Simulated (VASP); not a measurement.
# MgO (CsCl type) (Pm-3m) in VASP: further runs

The runs below take MgO (CsCl type) through single point, with r2SCAN.

Everything below comes from runs of VASP 6.6.1. Logs are shortened: lines on timing, memory, paths and dates and some standing lists are left out, and cuts for length are marked.

## (1) The cell of the first run

Symmetry: Pm-3m, No. 221, cubic system. The conventional cell has a = 2.232 Å, b = 2.232 Å, c = 2.232 Å, α = 90.00°, β = 90.00°, γ = 90.00°. Within 2.6 Å of Mg (site symmetry m-3m) lie 8 O at 1.93 Å and 6 Mg at 2.23 Å. Within 2.6 Å of O (site symmetry m-3m) lie 8 Mg at 1.93 Å and 6 O at 2.23 Å.

## (2) Single point, r2SCAN (5.56 Å³/atom)

POSCAR reads:

```
MgO
1.0
    2.2315829953      0.0000000000      0.0000000000
    0.0000000000      2.2315829953      0.0000000000
    0.0000000000      0.0000000000      2.2315829953
Mg O
1 1
Direct
    0.0000000000      0.0000000000      0.0000000000
    0.5000000000      0.5000000000      0.5000000000
```

INCAR.step1 reads:

```
  PREC = Accurate
  ENCUT = 660
  ISMEAR = 0
  SIGMA = 0.01
  LREAL = F
  LASPH = T
  NELM = 120
  NBANDS = 11
  GGA = PE
  ALGO = Normal
  EDIFF = 1E-5
  LWAVE = T
  LCHARG = F
  GGA_COMPAT = F
```

INCAR.step2 reads:

```
  PREC = Accurate
  ENCUT = 660
  EDIFF = 1E-6
  ISMEAR = 0
  SIGMA = 0.01
  LREAL = F
  LASPH = T
  NELM = 120
  ALGO = Normal
  ISIF = 2
  LWAVE = F
  LCHARG = F
  METAGGA = R2SCAN
  LMIXTAU = T
  NBANDS = 11
  ISTART = 1
  GGA_COMPAT = F
```

KPOINTS reads:

```
regular mesh
0
Gamma
  12 12 12
```

Potentials or basis: VASP PAW PBE potentials, release 64 (Mg, O).

On the command line:

```
cat potpaw_PBE.64/Mg/POTCAR potpaw_PBE.64/O/POTCAR > POTCAR
cp INCAR.step1 INCAR
mpirun -np 1 vasp_std > vasp.out
cp INCAR.step2 INCAR
mpirun -np 1 vasp_std > vasp.out
```

OUTCAR:

```text
PREC = Accurate
   ENCUT = 660
   EDIFF = 1E-6
   ISMEAR = 0
   LREAL = F
   LASPH = T
   NELM = 120
   ISIF = 2
   METAGGA = R2SCAN
   ISTART = 1

 ion  position               nearest neighbor table
   1  0.000  0.000  0.000-   2 1.93   2 1.93   2 1.93   2 1.93   2 1.93   2 1.93   2 1.93   2 1.93

   2  0.500  0.500  0.500-   1 1.93   1 1.93   1 1.93   1 1.93   1 1.93   1 1.93   1 1.93   1 1.93

  LATTYP: Found a simple cubic cell.
 ALAT       =     2.2315829953

  Lattice vectors:

 A1 = (   2.2315829953,   0.0000000000,   0.0000000000)
 A2 = (   0.0000000000,   2.2315829953,   0.0000000000)
 A3 = (   0.0000000000,   0.0000000000,   2.2315829953)

Analysis of symmetry for initial positions (statically):
=====================================================================
 Subroutine PRICEL returns:
 Original cell was already a primitive cell.

 Routine SETGRP: Setting up the symmetry group for a
 simple cubic supercell.

 Subroutine GETGRP returns: Found 48 space group operations
 (whereof 48 operations were pure point group operations)
 out of a pool of 48 trial point group operations.

The static configuration has the point symmetry O_h .

Analysis of symmetry for dynamics (positions and initial velocities):
=====================================================================
 Subroutine PRICEL returns:
 Original cell was already a primitive cell.

 Routine SETGRP: Setting up the symmetry group for a
 simple cubic supercell.

 Subroutine GETGRP returns: Found 48 space group operations
 (whereof 48 operations were pure point group operations)
 out of a pool of 48 trial point group operations.

The dynamic configuration has the point symmetry O_h .

 Subroutine INISYM returns: Found 48 space group operations
 (whereof 48 operations are pure point group operations),
 and found     1 'primitive' translations

----------------------------------------------------------------------------------------

                                     Primitive cell

  volume of cell :      11.1132

  direct lattice vectors                    reciprocal lattice vectors
     2.231582995  0.000000000  0.000000000     0.448112395  0.000000000  0.000000000
     0.000000000  2.231582995  0.000000000     0.000000000  0.448112395  0.000000000
     0.000000000  0.000000000  2.231582995     0.000000000  0.000000000  0.448112395

  length of vectors
     2.231582995  2.231582995  2.231582995     0.448112395  0.448112395  0.448112395

  position of ions in fractional coordinates (direct lattice)
     0.000000000  0.000000000  0.000000000
     0.500000000  0.500000000  0.500000000

  ion indices of the primitive-cell ions
   primitive index   ion index
                 1           1
                 2           2

----------------------------------------------------------------------------------------

 KPOINTS: regular mesh

Automatic generation of k-mesh.
 Grid dimensions read from file:
 generate k-points for:   12   12   12

 Generating k-lattice:

  Cartesian coordinates                     Fractional coordinates (reciprocal lattice)
     0.037342700  0.000000000  0.000000000     0.083333333  0.000000000  0.000000000
     0.000000000  0.037342700  0.000000000     0.000000000  0.083333333  0.000000000
     0.000000000  0.000000000  0.037342700     0.000000000  0.000000000  0.083333333

  Length of vectors
     0.037342700  0.037342700  0.037342700

  Shift w.r.t. Gamma in fractional coordinates (k-lattice)
     0.000000000  0.000000000  0.000000000

 Subroutine IBZKPT returns following result:
 ===========================================

 Found     84 irreducible k-points:

 Following reciprocal coordinates:
            Coordinates               Weight
  0.000000  0.000000  0.000000      1.000000
  0.083333  0.000000  0.000000      6.000000
  0.166667  0.000000  0.000000      6.000000
  0.250000  0.000000  0.000000      6.000000
  0.333333  0.000000  0.000000      6.000000
  0.416667  0.000000  0.000000      6.000000
[... 16 lines left out ...]
  0.333333  0.333333  0.000000     12.000000
  0.416667  0.333333  0.000000     24.000000
 [... further k-points ...]
   k-points           NKPTS =     84   k-points in BZ     NKDIM =     84   number of bands    NBANDS=     11
   number of dos      NEDOS =    301   number of ions     NIONS =      2
   total plane-waves  NPLWV =   8000
   dimension x,y,z NGX =    20 NGY =   20 NGZ =   20
   dimension x,y,z NGXF=    40 NGYF=   40 NGZF=   40
   ions per type =               1   1
   NGX,Y,Z   is equivalent  to a cutoff of  14.90, 14.90, 14.90 a.u.
   NGXF,Y,Z  is equivalent  to a cutoff of  29.80, 29.80, 29.80 a.u.
 SYSTEM =  unknown system
   PREC   = accura    normal or accurate (medium, high low for compatibility)
   ISTART =      1    job   : 0-new  1-cont  2-samecut
   ICHARG =      0    charge: 1-file 2-atom 10-const
   ISPIN  =      1    spin polarized calculation?
   LNONCOLLINEAR =      F non collinear calculations
   LSORBIT =      F    spin-orbit coupling
   LASPH  =      T    aspherical Exc in radial PAW
   ENCUT  =  660.0 eV  48.51 Ry    6.96 a.u.   4.67  4.67  4.67*2*pi/ulx,y,z
   NELM   =    120;   NELMIN=  2; NELMDL=  0     # of ELM steps
   EDIFF  = 0.1E-05   stopping-criterion for ELM
   LREAL  =      F    real-space projection
   EDIFFG = 0.1E-04   stopping-criterion for IOM
   NSW    =      0    number of steps for IOM
   IBRION =     -1    ionic relax: 0-MD 1-quasi-New 2-CG
   NFREE  =      0    steps in history (QN), initial steepest desc. (CG)
   ISIF   =      2    stress and relaxation
   ISYM   =      2    0-nonsym 1-usesym 2-fastsym
   POTIM  = 0.5000    time-step for ionic-motion
   TEBEG  =    0.0;   TEEND  =   0.0 temperature during run
   PSTRESS=    0.0 pullay stress
   NELECT =       8.0000    total number of electrons
   NUPDOWN=      -1.0000    fix difference up-down
   EMIN   =  10.00;   EMAX   =-10.00  energy-range for DOS
   EFERMI =   0.00;   METHOD = LEGACY
   ISMEAR =     0;   SIGMA  =   0.01  broadening in eV -4-tet -1-fermi 0-gaus
   EFERMI_NEDOS =   21; number of points for ismear=-14 and -15
   IALGO  =     38    algorithm
   IMIX   =      4    mixing-type and parameters
     AMIX     =   0.40;   BMIX     =  1.00
     AMIX_MAG =   1.60;   BMIX_MAG =  1.00
  volume/ion in A,a.u.               =       5.56        37.50
  Fermi-wavevector in a.u.,A,eV,Ry     =   1.467208  2.772622 29.289265  2.152700
  Thomas-Fermi vector in A             =   2.582854
   LORBIT       =      0    0 simple, 1 ext, 2 COOP (PROOUT), +10 PAW based schemes
   METAGGA = R2SCAN    functional components
   LHFCALC =     F    Hartree Fock is set to
   AEXX    =    0.0000 exact exchange contribution
   IVDW    =     0    specifies the selected vdW correction
   LEPSILON=     F    determine dielectric tensor
   LRPA    =     F    only Hartree local field effects (RPA)
 non-spin polarized calculation
 Gauss-broadening in eV      SIGMA  =   0.01
  energy-cutoff  :      660.00
  volume of cell :       11.11
 maximum number of plane-waves:       449
 NGX is ok and might be reduce to    20

 number of electron       7.9999999 magnetization

 Free energy of the ion-electron system (eV)
  ---------------------------------------------------
  ext. energy  EPLUGINS =         0.00000000
  ---------------------------------------------------
  free energy    TOTEN  =       -11.62417280 eV

  energy without entropy =      -11.62417280  energy(sigma->0) =      -11.62417280

 E-fermi :  10.5830     XC(G=0): -14.6458

 val. band max:       10.5165304705   @ k =   0.5000   0.5000   0.0000
 cond. band min:      18.3375851247   @ k =   0.5000   0.5000   0.0000
 fundamental gap:      7.8210546542
 Fermi energy:        10.5830445069

 k-point     1 :       0.0000    0.0000    0.0000
  band No.  band energies     occupation
      1     -13.4612      2.00000
      2       8.7976      2.00000
      3       8.7976      2.00000
      4       8.7976      2.00000
      5      20.7518      0.00000
      6      22.4956      0.00000
      7      22.4956      0.00000
      8      42.5439      0.00000
      9      42.5439      0.00000
     10      42.5439      0.00000
     11      46.9173      0.00000

 k-point     2 :       0.0833    0.0000    0.0000
  band No.  band energies     occupation
      1     -13.3231      2.00000
      2       8.0036      2.00000
      3       8.8328      2.00000
      4       8.8328      2.00000
      5      21.0779      0.00000
      6      22.7075      0.00000
      7      23.1746      0.00000
      8      42.0406      0.00000
      9      42.0406      0.00000
     10      42.5009      0.00000
     11      46.1611      0.00000

 k-point     3 :       0.1667    0.0000    0.0000
  band No.  band energies     occupation
      1     -12.9244      2.00000
      2       6.1528      2.00000
      3       8.9309      2.00000
      4       8.9309      2.00000
      5      21.7033      0.00000
      6      23.3423      0.00000
      7      24.9029      0.00000
      8      40.6215      0.00000
      9      40.6215      0.00000
     10      42.5976      0.00000
     11      44.0684      0.00000

 k-point     4 :       0.2500    0.0000    0.0000
  band No.  band energies     occupation
      1     -12.3178      2.00000
      2       4.0167      2.00000
      3       9.0685      2.00000
      4       9.0685      2.00000
      5      22.4689      0.00000
      6      24.3952      0.00000
      7      26.6977      0.00000
      8      38.8655      0.00000
      9      38.8655      0.00000
     10      40.0485      0.00000
     11      43.3792      0.00000

 k-point     5 :       0.3333    0.0000    0.0000
  band No.  band energies     occupation
      1     -11.6119      2.00000
      2       2.0760      2.00000
      3       9.2099      2.00000
      4       9.2099      2.00000
      5      23.3138      0.00000
      6      25.8520      0.00000
      7      27.7764      0.00000
      8      36.4628      0.00000
      9      37.3597      0.00000
     10      37.3597      0.00000
     11      43.9462      0.00000
[... 211 lines left out ...]
 k-point    21 :       0.4167    0.2500    0.0000
  band No.  band energies     occupation
      1     -10.2089      2.00000
      2       1.7454      2.00000
      3       5.5800      2.00000
      4       9.8448      2.00000
      5      22.6801      0.00000
      6      26.2794      0.00000
      7      29.4820      0.00000
      8      33.4765      0.00000
      9      35.8965      0.00000
     10      38.4137      0.00000
     11      41.6158      0.00000

 k-point    22 :       0.5000    0.2500    0.0000
  band No.  band energies     occupation
      1     -10.0012      2.00000
      2       1.2815      2.00000
      3       5.7099      2.00000
      4       9.9050      2.00000
      5      22.3655      0.00000
      6      26.6621      0.00000
      7      29.5822      0.00000
      8      33.1429      0.00000
      9      35.5268      0.00000
     10      38.3741      0.00000
     11      42.6027      0.00000

 k-point    23 :       0.3333    0.3333    0.0000
  band No.  band energies     occupation
      1     -10.1857      2.00000
      2       3.3762      2.00000
      3       3.7351      2.00000
      4       9.9363      2.00000
      5      21.8730      0.00000
      6      26.3902      0.00000
      7      29.8082      0.00000
      8      33.7029      0.00000
      9      36.6658      0.00000
     10      36.8865      0.00000
     11      41.6671      0.00000

 k-point    24 :       0.4167    0.3333    0.0000
  band No.  band energies     occupation
      1      -9.7359      2.00000
      2       2.3598      2.00000
      3       3.9992      2.00000
      4      10.1295      2.00000
      5      20.6972      0.00000
      6      27.3093      0.00000
      7      30.1437      0.00000
      8      32.9892      0.00000
      9      35.6447      0.00000
     10      36.6365      0.00000
     11      43.5328      0.00000

 [... further k-points ...]

------------------------ aborting loop because EDIFF is reached ----------------------------------------

  FORCE on cell =-STRESS in cart. coord.  units (eV):
  Direction    XX          YY          ZZ          XY          YZ          ZX
  --------------------------------------------------------------------------------------
  -------------------------------------------------------------------------------------
  Total       14.2418704     14.2418704     14.2418704     -0.0000000     -0.0000000     -0.0000000
  in kB     2053.2341606   2053.2341606   2053.2341606     -0.0000000     -0.0000000     -0.0000000
  external PRESSURE =    2053.2341606 kB  Pullay stress =       0.0000000 kB

 VOLUME and BASIS-vectors are now :
 -----------------------------------------------------------------------------
  energy-cutoff  :      660.00
  volume of cell :       11.11
      direct lattice vectors                 reciprocal lattice vectors
     2.231582995  0.000000000  0.000000000     0.448112395  0.000000000  0.000000000
     0.000000000  2.231582995  0.000000000     0.000000000  0.448112395  0.000000000
     0.000000000  0.000000000  2.231582995     0.000000000  0.000000000  0.448112395

 POSITION                                       TOTAL-FORCE (eV/Angst)
 -----------------------------------------------------------------------------------
      0.00000      0.00000      0.00000         0.000000      0.000000      0.000000
      1.11579      1.11579      1.11579         0.000000      0.000000      0.000000
 -----------------------------------------------------------------------------------
    total drift:                                0.000000      0.000000      0.000000

  FREE ENERGIE OF THE ION-ELECTRON SYSTEM (eV)
  ---------------------------------------------------
  free  energy   TOTEN  =       -11.6241728004 eV

  energy  without entropy=      -11.6241728004  energy(sigma->0) =      -11.62417280
```

It took 41 s on 1 thread of Intel Xeon Platinum 8259CL at 2.50GHz (Skylake/Cascade Lake), shared host; peak memory 0.14 GiB.

Results:

- Free energy: -11.6242 eV
- Pressure: 205.3 GPa
- Band gap on the k mesh: 7.82 eV

Caveat: the cell stands under pressure; the PAW data sets were made with another functional, which shifts forces and pressure a little. A k mesh can miss the band edges.

## (3) Single point, r2SCAN (6.02 Å³/atom)

This run uses another cell than the first one, of 6.02 Å³/atom.

POSCAR reads:

```
MgO
1.0
    2.2919250544      0.0000000000      0.0000000000
    0.0000000000      2.2919250544      0.0000000000
    0.0000000000      0.0000000000      2.2919250544
Mg O
1 1
Direct
    0.0000000000      0.0000000000      0.0000000000
    0.5000000000      0.5000000000      0.5000000000
```

INCAR.step1 reads:

```
PREC = Accurate ; ENCUT = 660
ISMEAR = 0 ; SIGMA = 0.01
LREAL = F ; LASPH = T
NELM = 120 ; NBANDS = 11
GGA = PE ; ALGO = Normal
EDIFF = 1E-5 ; LWAVE = T
LCHARG = F ; GGA_COMPAT = F
```

INCAR.step2 reads:

```
PREC = Accurate ; ENCUT = 660
EDIFF = 1E-6 ; ISMEAR = 0
SIGMA = 0.01 ; LREAL = F
LASPH = T ; NELM = 120
ALGO = Normal ; ISIF = 2
LWAVE = F ; LCHARG = F
METAGGA = R2SCAN ; LMIXTAU = T
NBANDS = 11 ; ISTART = 1
GGA_COMPAT = F
```

KPOINTS reads:

```
Automatic mesh
0
Gamma
  12 12 12
```

Potentials or basis: VASP PAW PBE potentials, release 64 (Mg, O).

On the command line:

```
cat potpaw_PBE.64/Mg/POTCAR potpaw_PBE.64/O/POTCAR > POTCAR
cp INCAR.step1 INCAR
mpirun -np 1 vasp_std > vasp.out
cp INCAR.step2 INCAR
mpirun -np 1 vasp_std > vasp.out
```

Wall time 40 s (1 thread of Intel Xeon Platinum 8259CL at 2.50GHz (Skylake/Cascade Lake), shared host); peak memory 0.14 GiB.

Results (log left out):

- Free energy: -12.6310 eV
- Pressure: 144.7 GPa
- Band gap on the k mesh: 7.50 eV

Levels at points of the mesh, in eV from the valence-band top:
| k point | band 1 | band 2 | band 3 | band 4 | band 5 | band 6 | band 7 | band 8 | band 9 |
| --- | --- | --- | --- | --- | --- | --- | --- | --- | --- |
| (0.00, 0.00, 0.00) | -23.11 | -1.60 | -1.60 | -1.60 | 8.79 | 11.98 | 11.98 | 30.09 | 30.09 |
| (0.50, 0.00, 0.00) | -20.70 | -9.64 | -1.04 | -1.04 | 12.68 | 16.20 | 18.12 | 20.67 | 24.40 |
| (0.50, 0.50, 0.00) | -19.12 | -7.28 | -7.28 | 0.00 | 7.50 | 18.37 | 18.93 | 18.93 | 23.82 |
| (0.50, 0.50, 0.50) | -17.15 | -6.28 | -6.28 | -6.28 | 10.55 | 10.55 | 10.55 | 26.83 | 26.83 |

Caveat: the cell stands under pressure; the PAW data sets were made with another functional, which shifts forces and pressure a little. A k mesh can miss the band edges.
